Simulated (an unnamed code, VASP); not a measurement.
## One calculation of BP, two programs

```
B P
1.0
    -0.02411    2.25863    2.25863
     2.25863   -0.02411    2.25863
     2.25863    2.25863   -0.02411
B P
1 1
Direct
  0.99952 0.99952 0.99952
  0.25048 0.25048 0.25048
```

Change from the starting cell: strained cell.

Alike in both runs: functional PBEsol; k mesh 9 × 9 × 9; occupations gaussian, width 0.02 eV; no spin polarisation.

The unnamed code relaxed the structure, and its values are those at the end. VASP's run is a single point on that final structure, the one shown.

|  | VASP | unnamed code |
| --- | --- | --- |
| version | VASP 6.6.1 | unnamed code |
| potentials or method | VASP PAW PBE potentials, release 64 (B, P) | scalar-relativistic, plane waves, PAW |
| plane-wave cutoff (eV) | 500 | 600 |
| valence electrons in the cell | 8 | 8 |

|  | VASP | unnamed code | unnamed code less VASP |
| --- | --- | --- | --- |
| gap on the k mesh at the Fermi level (eV) | 1.04 | 1.04 | +0.004 |
| least direct gap on the mesh (eV) | 3.18 | 3.18 | +0.006 |
| pressure (GPa) | -2.2 | -2.3 | -0.12 |

VASP's potentials were made for PBE, not for PBEsol, and the unnamed code warns of the same on its side. The unnamed code's warnings: stress scf threshold loose.

Time and hardware:

- unnamed code: 2.4 s of wall time on 4 threads of an AMD EPYC 7R13 (Zen 3), started by `dft run input.yaml --threads 4 --pin off --max-ram 10240MiB --backend cpu --events-out ev --progress --plain --runs-dir out`.

Each time is that of a single run on a host shared with other jobs, which can slow it. The unnamed code's time covers its whole relaxation, of 4 steps. The unnamed code was a development build. These times show the scale of the cost.
